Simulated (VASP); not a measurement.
Runs of VASP 6.6.1 on Re. The structure is that of space group P6_3/mmc (No. 194), or close to it. The cells are those of the table. 

| task | cell | cutoff (eV) | gap on the mesh (eV) | pressure (GPa) |
| --- | --- | --- | --- | --- |
| electric field gradients | a = 2.603, b = 2.603, c = 4.287 Å, angles 90.0, 90.0, 120.0°, 2 atoms | 520 | none | (b) |
| electric field gradients | a = 2.629, b = 2.629, c = 4.162 Å, angles 90.0, 90.0, 120.0°, 2 atoms | 520 | none | 81.6 |
| electric field gradients | a = 2.603, b = 2.603, c = 4.079 Å, angles 90.0, 90.0, 120.0°, 2 atoms | 520 | none | (a) |
| electric field gradients | a = 2.681, b = 2.681, c = 4.162 Å, angles 90.0, 90.0, 120.0°, 2 atoms | 520 | none | 55.1 |
| electric field gradients | a = 2.551, b = 2.551, c = 4.162 Å, angles 90.0, 90.0, 120.0°, 2 atoms | 520 | none | 131.5 |
| single point | a = 2.603, b = 2.603, c = 4.079 Å, angles 90.0, 90.0, 120.0°, 2 atoms | 600 | none | 113.8 |
| single point | a = 2.577, b = 2.577, c = 4.162 Å, angles 90.0, 90.0, 120.0°, 2 atoms | 600 | none | 113.5 |

Alike in all rows: level LDA; potentials or basis VASP PAW LDA potentials, release 64 (Re); no spin polarisation; k mesh 14 × 14 × 8; smearing fermi-dirac 0.05 eV.

Estimate the missing entries.

(a) 113.7; (b) 74.7.

Caveats: spin-orbit coupling is left out, which moves the levels of the heavy elements; the stress differs along the axes, from 64 to 80 GPa (at least some runs); the stress differs along the axes, from 77 to 91 GPa (at least some runs); the stress differs along the axes, from 106 to 129 GPa (at least some runs); the stress differs along the axes, from 47 to 72 GPa (at least some runs); the stress differs along the axes, from 125 to 135 GPa (at least some runs); the stress differs along the axes, from 106 to 130 GPa (at least some runs).

A k mesh can miss the band edges, and the runs leave out spin-orbit coupling on Re.

A gap of «none» marks levels without a gap at the run's occupations.

Cost: 7 timed runs behind this (inputs of 2 atoms) needed 22 to 38 s of wall time each (median 32 s), on one MPI rank of Intel Xeon (Emerald Rapids) or Intel Xeon 8481C. Launch command: `mpirun -np 1 vasp_std > vasp.out`. The hosts were shared, so the times are rough.
